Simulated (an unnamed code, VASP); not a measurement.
# TiO2: VASP beside the unnamed code

```
Ti O
1.0
    -4.35076    4.35076    1.88756
     4.35076   -4.35076    1.88756
     4.35076    4.35076   -1.88756
Ti O
4 8
Direct
  0.29228 0.99714 0.28943
  0.00286 0.29228 0.29514
  0.99714 0.70772 0.70486
  0.70772 0.00286 0.71057
  0.49886 0.84922 0.34808
  0.16166 0.15960 0.32126
  0.15078 0.49886 0.64965
  0.15960 0.83834 0.99794
  0.84040 0.16166 0.00206
  0.84922 0.50114 0.35035
  0.83834 0.84040 0.67874
  0.50114 0.15078 0.65192
```

Alike in both runs: functional PBEsol; k mesh 8 × 8 × 8; occupations fermi-dirac, width 0.05 eV; no spin polarisation; Hubbard terms Ti d U = 3.0 eV.

|  | VASP | unnamed code |
| --- | --- | --- |
| version | VASP 6.6.1 | unnamed code |
| potentials or method | VASP PAW PBE potentials, release 64 (Ti_sv, O) | unnamed-code PAW |
| plane-wave cutoff (eV) | 520 | 420 |
| valence electrons in the cell | 96 | 96 |
| task | single point | band structure |

|  | VASP | unnamed code | unnamed code less VASP |
| --- | --- | --- | --- |
| gap on the k mesh at the Fermi level (eV) | 1.91 | 1.94 | +0.027 |
| least direct gap on the mesh (eV) | 2.63 | 2.65 | +0.027 |
| pressure (GPa) | 3.6 | -0.3 | -3.84 |
| traceless stress, the component that is largest in VASP (GPa) | 0.96 | 1.39 | +0.429 |
| rms of the force components (eV/Å) | 0.120 | 0.065 | -0.0555 |

VASP's potentials were made for PBE, not for PBEsol. The programs project onto different local orbitals, so the same U acts differently, and such runs can settle in different states. Atom by atom the forces differ by 0.170 eV/Å (rms over components).

Time and hardware:

- unnamed code: 33 s of wall time on 4 threads of an Arm Neoverse V2, started by `dft run input.yaml --threads 4 --pin off --max-ram 11264MiB --backend cpu --events-out ev --progress --plain --runs-dir out`.

Each run was timed once on a host shared with other jobs, which can slow it. A run may also have computed things that aren't shown. The unnamed code was a development build.
